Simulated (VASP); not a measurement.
# MgBrF in VASP: single point with HSE06

Aim: the single point of MgBrF with HSE06.

Everything below comes from runs of VASP 6.6.1. Logs are shortened: lines on timing, memory, paths and dates and some standing lists are left out, and cuts for length are marked.

## Step 1: The cell of the first run

The cell holds a slab with vacuum, 3 atoms: a = 3.404 Å, b = 3.404 Å, c = 29.374 Å, α = 90.00°, β = 90.00°, γ = 120.00°.

## Step 2: Single point, HSE06

Contents of POSCAR:

```
MgBrF
1.0
    3.4039992553      0.0000000000      0.0000000000
   -1.7019996276      2.9479498295      0.0000000000
    0.0000000000      0.0000000000     29.3741521600
Mg F Br
1 1 1
Direct
    0.3333333333      0.6666666667      0.3152007573
    0.6666666667      0.3333333333      0.3490145229
    0.6666666667      0.3333333333      0.2549601859
```

Contents of INCAR.step1:

```
SYSTEM = MgBrF
PREC = Accurate
ENCUT = 520
EDIFF = 1E-5
ISMEAR = -1
SIGMA = 0.02
LREAL = .False.
LASPH = .True.
NELM = 100
ALGO = Normal
ISIF = 2
LWAVE = .True.
LCHARG = .False.
LDIPOL = .True.
IDIPOL = 3
DIPOL = 0.5 0.5 0.306
GGA = PE
NBANDS = 15
```

Contents of INCAR.step2:

```
SYSTEM = MgBrF
PREC = Accurate
ENCUT = 520
EDIFF = 1E-6
ISMEAR = -1
SIGMA = 0.02
LREAL = .False.
LASPH = .True.
NELM = 100
ALGO = Normal
ISIF = 2
LWAVE = .False.
LCHARG = .False.
LDIPOL = .True.
IDIPOL = 3
DIPOL = 0.5 0.5 0.306
GGA = PE
LHFCALC = .True.
HFSCREEN = 0.2079
PRECFOCK = Normal
ISTART = 1
NBANDS = 15
```

Contents of KPOINTS:

```
Automatic mesh
0
Gamma
  6 6 1
  0 0 0
```

Potentials or basis: VASP PAW PBE potentials, release 64 (Mg, F, Br).

On the command line:

```sh
cat potpaw_PBE.64/Mg/POTCAR potpaw_PBE.64/F/POTCAR potpaw_PBE.64/Br/POTCAR > POTCAR
cp INCAR.step1 INCAR
mpirun -np 1 vasp_std > vasp.out
cp INCAR.step2 INCAR
mpirun -np 1 vasp_std > vasp.out
```

OUTCAR:

```text
SYSTEM = MgBrF
   PREC = Accurate
   ENCUT = 520
   EDIFF = 1E-6
   ISMEAR = -1
   LREAL = .False.
   LASPH = .True.
   NELM = 100
   ISIF = 2
   GGA = PE
   LHFCALC = .True.
   HFSCREEN = 0.2079
   PRECFOCK = Normal
   ISTART = 1

 ion  position               nearest neighbor table
   1  0.333  0.667  0.315-   2 2.20   2 2.20   2 2.20   3 2.64   3 2.64   3 2.64
   2  0.667  0.333  0.349-   1 2.20   1 2.20   1 2.20
   3  0.667  0.333  0.255-   1 2.64   1 2.64   1 2.64

  LATTYP: Found a hexagonal cell.
 ALAT       =     3.4039992553
 C/A-ratio  =     8.6293062827

  Lattice vectors:

 A1 = (   3.4039992553,   0.0000000000,   0.0000000000)
 A2 = (  -1.7019996276,   2.9479498295,   0.0000000000)
 A3 = (   0.0000000000,   0.0000000000,  29.3741521600)

Analysis of symmetry for initial positions (statically):
=====================================================================
 Subroutine PRICEL returns:
 Original cell was already a primitive cell.

 Routine SETGRP: Setting up the symmetry group for a
 hexagonal supercell.

 Subroutine GETGRP returns: Found  6 space group operations
 (whereof  6 operations were pure point group operations)
 out of a pool of 24 trial point group operations.

The static configuration has the point symmetry C_3v.

Analysis of symmetry for dynamics (positions and initial velocities):
=====================================================================
 Subroutine PRICEL returns:
 Original cell was already a primitive cell.

 Routine SETGRP: Setting up the symmetry group for a
 hexagonal supercell.

 Subroutine GETGRP returns: Found  6 space group operations
 (whereof  6 operations were pure point group operations)
 out of a pool of 24 trial point group operations.

The dynamic configuration has the point symmetry C_3v.

 Subroutine INISYM returns: Found  6 space group operations
 (whereof  6 operations are pure point group operations),
 and found     1 'primitive' translations

----------------------------------------------------------------------------------------

                                     Primitive cell

  volume of cell :     294.7643

  direct lattice vectors                    reciprocal lattice vectors
     3.403999255  0.000000000  0.000000000     0.293772097  0.169609399  0.000000000
    -1.701999628  2.947949830  0.000000000     0.000000000  0.339218799  0.000000000
     0.000000000  0.000000000 29.374152160     0.000000000  0.000000000  0.034043536

  length of vectors
     3.403999255  3.403999255 29.374152160     0.339218799  0.339218799  0.034043536

  position of ions in fractional coordinates (direct lattice)
     0.333333333  0.666666667  0.315200757
     0.666666667  0.333333333  0.349014523
     0.666666667  0.333333333  0.254960186

  ion indices of the primitive-cell ions
   primitive index   ion index
                 1           1
                 2           2
                 3           3

----------------------------------------------------------------------------------------

 KPOINTS: Automatic mesh

Automatic generation of k-mesh.
 Grid dimensions read from file:
 generate k-points for:    6    6    1

 Generating k-lattice:

  Cartesian coordinates                     Fractional coordinates (reciprocal lattice)
     0.048962016  0.028268233  0.000000000     0.166666667  0.000000000  0.000000000
     0.000000000  0.056536466  0.000000000     0.000000000  0.166666667  0.000000000
     0.000000000  0.000000000  0.034043536     0.000000000  0.000000000  1.000000000

  Length of vectors
     0.056536466  0.056536466  0.034043536

  Shift w.r.t. Gamma in fractional coordinates (k-lattice)
     0.000000000  0.000000000  0.000000000

 Subroutine IBZKPT returns following result:
 ===========================================

 Found      7 irreducible k-points:

 Following reciprocal coordinates:
            Coordinates               Weight
  0.000000  0.000000  0.000000      1.000000
  0.166667  0.000000  0.000000      6.000000
  0.333333  0.000000  0.000000      6.000000
  0.500000  0.000000  0.000000      3.000000
  0.166667  0.166667  0.000000      6.000000
  0.333333  0.166667  0.000000     12.000000
  0.333333  0.333333  0.000000      2.000000
   k-points           NKPTS =      7   k-points in BZ     NKDIM =     36   number of bands    NBANDS=     15
   number of dos      NEDOS =    301   number of ions     NIONS =      3
   total plane-waves  NPLWV = 175616
   dimension x,y,z NGX =    28 NGY =   28 NGZ =  224
   dimension x,y,z NGXF=    56 NGYF=   56 NGZF=  448
   ions per type =               1   1   1
   NGX,Y,Z   is equivalent  to a cutoff of  13.67, 13.67, 12.68 a.u.
   NGXF,Y,Z  is equivalent  to a cutoff of  27.35, 27.35, 25.36 a.u.
 SYSTEM =  MgBrF
   PREC   = accura    normal or accurate (medium, high low for compatibility)
   ISTART =      1    job   : 0-new  1-cont  2-samecut
   ICHARG =      0    charge: 1-file 2-atom 10-const
   ISPIN  =      1    spin polarized calculation?
   LNONCOLLINEAR =      F non collinear calculations
   LSORBIT =      F    spin-orbit coupling
   LASPH  =      T    aspherical Exc in radial PAW
   ENCUT  =  520.0 eV  38.22 Ry    6.18 a.u.   6.33  6.33 54.62*2*pi/ulx,y,z
   NELM   =    100;   NELMIN=  2; NELMDL=  0     # of ELM steps
   EDIFF  = 0.1E-05   stopping-criterion for ELM
   LREAL  =      F    real-space projection
   EDIFFG = 0.1E-04   stopping-criterion for IOM
   NSW    =      0    number of steps for IOM
   IBRION =     -1    ionic relax: 0-MD 1-quasi-New 2-CG
   NFREE  =      0    steps in history (QN), initial steepest desc. (CG)
   ISIF   =      2    stress and relaxation
   ISYM   =      3    0-nonsym 1-usesym 2-fastsym
   POTIM  = 0.5000    time-step for ionic-motion
   TEBEG  =    0.0;   TEEND  =   0.0 temperature during run
   PSTRESS=    0.0 pullay stress
   NELECT =      16.0000    total number of electrons
   NUPDOWN=      -1.0000    fix difference up-down
   EMIN   =  10.00;   EMAX   =-10.00  energy-range for DOS
   EFERMI =   0.00;   METHOD = LEGACY
   ISMEAR =    -1;   SIGMA  =   0.02  broadening in eV -4-tet -1-fermi 0-gaus
   EFERMI_NEDOS =   21; number of points for ismear=-14 and -15
   IALGO  =     38    algorithm
   IMIX   =      1    mixing-type and parameters
     AMIX     =   0.40;   BMIX     =  1.00
     AMIX_MAG =   1.60;   BMIX_MAG =  1.00
  volume/ion in A,a.u.               =      98.25       663.06
  Fermi-wavevector in a.u.,A,eV,Ry     =   0.619855  1.171355  5.227628  0.384220
  Thomas-Fermi vector in A             =   1.678799
   LORBIT       =      0    0 simple, 1 ext, 2 COOP (PROOUT), +10 PAW based schemes
   GGA     = PE    functional components
   LHFCALC =     T    Hartree Fock is set to
   PRECFOCK=normal    Normal, Fast or Accurate (Low or Medium for compatibility)
   ENCUT4O =  -1.0   cutoff for four orbital integrals eV
   NKREDX  =     1    reduce k-point grid by
   NKREDY  =     1    reduce k-point grid by
   NKREDZ  =     1    reduce k-point grid by
   AEXX    =    0.2500 exact exchange contribution
   HFSCREEN=    0.2079 screening length (either q_TF or 0.3 A-1)
   HFSCREENC=   0.2079 screening length for correlation (either q_TF or 0.3 A-1)
   ENCUTFOCK=  -1.0 apply spherical cutoff to Coloumb kernel
   IVDW    =     0    specifies the selected vdW correction
   LEPSILON=     F    determine dielectric tensor
   LRPA    =     F    only Hartree local field effects (RPA)
 non-spin polarized calculation
  energy-cutoff  :      520.00
  volume of cell :      294.76
 maximum number of plane-waves:      7993
 NGX is ok and might be reduce to    28
  NGX = 20; NGY = 20; NGZ =168

 number of electron      16.0000004 magnetization

 dipolmoment           0.000000      0.000000     -0.057226 electrons x Angstroem

 Free energy of the ion-electron system (eV)
  ---------------------------------------------------
  ext. energy  EPLUGINS =         0.00000000
  ---------------------------------------------------
  free energy    TOTEN  =       -13.61755741 eV

  energy without entropy =      -13.61755741  energy(sigma->0) =      -13.61755741

 E-fermi :  -4.5309     XC(G=0):  -1.7330

 val. band max:       -4.9957104015   @ k =   0.0000   0.0000   0.0000
 cond. band min:      -1.9373753037   @ k =   0.0000   0.0000   0.0000
 fundamental gap:      3.0583350978
 Fermi energy:        -4.5309247465

 k-point     1 :       0.0000    0.0000    0.0000
  band No.  band energies     occupation
      1     -31.1103      2.00000
      2     -21.0487      2.00000
      3     -11.5644      2.00000
      4     -10.8502      2.00000
      5     -10.8502      2.00000
      6      -8.1763      2.00000
      7      -4.9957      2.00000
      8      -4.9957      2.00000
      9      -1.9374      0.00000
     10       0.5675      0.00000
     11       1.0572      0.00000
     12       1.6123      0.00000
     13       1.9091      0.00000
     14       2.5263      0.00000
     15       2.6178      0.00000

 k-point     2 :       0.1667    0.0000    0.0000
  band No.  band energies     occupation
      1     -31.0825      2.00000
      2     -20.8177      2.00000
      3     -11.4946      2.00000
      4     -11.1482      2.00000
      5     -10.9063      2.00000
      6      -7.9477      2.00000
      7      -6.5187      2.00000
      8      -5.3239      2.00000
      9      -1.2227      0.00000
     10       1.0494      0.00000
     11       1.5480      0.00000
     12       2.1409      0.00000
     13       2.3288      0.00000
     14       2.9323      0.00000
     15       3.1731      0.00000
[... 59 lines left out ...]
      3     -11.9401      2.00000
      4     -11.2517      2.00000
      5     -11.0948      2.00000
      6      -9.3080      2.00000
      7      -7.1151      2.00000
      8      -6.8984      2.00000
      9       0.4725      0.00000
     10       2.2028      0.00000
     11       3.3165      0.00000
     12       4.1739      0.00000
     13       4.5338      0.00000
     14       4.8975      0.00000
     15       5.3128      0.00000

 k-point     7 :       0.3333    0.3333    0.0000
  band No.  band energies     occupation
      1     -30.9839      2.00000
      2     -19.8313      2.00000
      3     -11.7035      2.00000
      4     -11.6622      2.00000
      5     -11.0485      2.00000
      6      -8.7999      2.00000
      7      -8.5628      2.00000
      8      -6.7341      2.00000
      9       0.8315      0.00000
     10       2.0349      0.00000
     11       4.4587      0.00000
     12       5.1444      0.00000
     13       5.4828      0.00000
     14       6.2905      0.00000
     15       6.3722      0.00000

------------------------ aborting loop because EDIFF is reached ----------------------------------------

 vacuum level on the upper side and lower side of the slab       (xc-potential included)        -0.602         0.498

  FORCE on cell =-STRESS in cart. coord.  units (eV):
  Direction    XX          YY          ZZ          XY          YZ          ZX
  --------------------------------------------------------------------------------------
  -------------------------------------------------------------------------------------
  Total       -0.0967608     -0.0967608     -0.0859006     -0.0000000     -0.0000000      0.0000000
  in kB       -0.5259386     -0.5259386     -0.4669089     -0.0000000     -0.0000000      0.0000000
  external PRESSURE =      -0.5062620 kB  Pullay stress =       0.0000000 kB

 VOLUME and BASIS-vectors are now :
 -----------------------------------------------------------------------------
  energy-cutoff  :      520.00
  volume of cell :      294.76
      direct lattice vectors                 reciprocal lattice vectors
     3.403999255  0.000000000  0.000000000     0.293772097  0.169609399  0.000000000
    -1.701999628  2.947949830  0.000000000     0.000000000  0.339218799  0.000000000
     0.000000000  0.000000000 29.374152160     0.000000000  0.000000000  0.034043536

 POSITION                                       TOTAL-FORCE (eV/Angst)
 -----------------------------------------------------------------------------------
     -0.00000      1.96530      9.25876        -0.000000     -0.000000     -0.001962
      1.70200      0.98265     10.25201         0.000000     -0.000000     -0.020676
      1.70200      0.98265      7.48924        -0.000000      0.000000      0.022638
 -----------------------------------------------------------------------------------
    total drift:                               -0.000001      0.000000     -0.000362

  FREE ENERGIE OF THE ION-ELECTRON SYSTEM (eV)
  ---------------------------------------------------
  free  energy   TOTEN  =       -13.6175574108 eV

  energy  without entropy=      -13.6175574108  energy(sigma->0) =      -13.61755741

 vacuum level on the upper side and lower side of the slab         0.865         1.992
```

Run time: 16 min. Hardware: 1 thread of Intel Xeon 8259CL, shared host; peak memory 0.56 GiB.

What came out:

```yaml
Free_energy: -13.6176 eV
Largest_force: 0.023 eV/Å
Band_gap_on_the_k_mesh: 3.06 eV
```

Forces on the atoms (eV/Å):
```
Mg   0.000  0.000 -0.002
F    0.000  0.000 -0.021
Br   0.000  0.000  0.023
```

Caveat: the PAW data sets were made with another functional, which shifts forces and pressure a little.
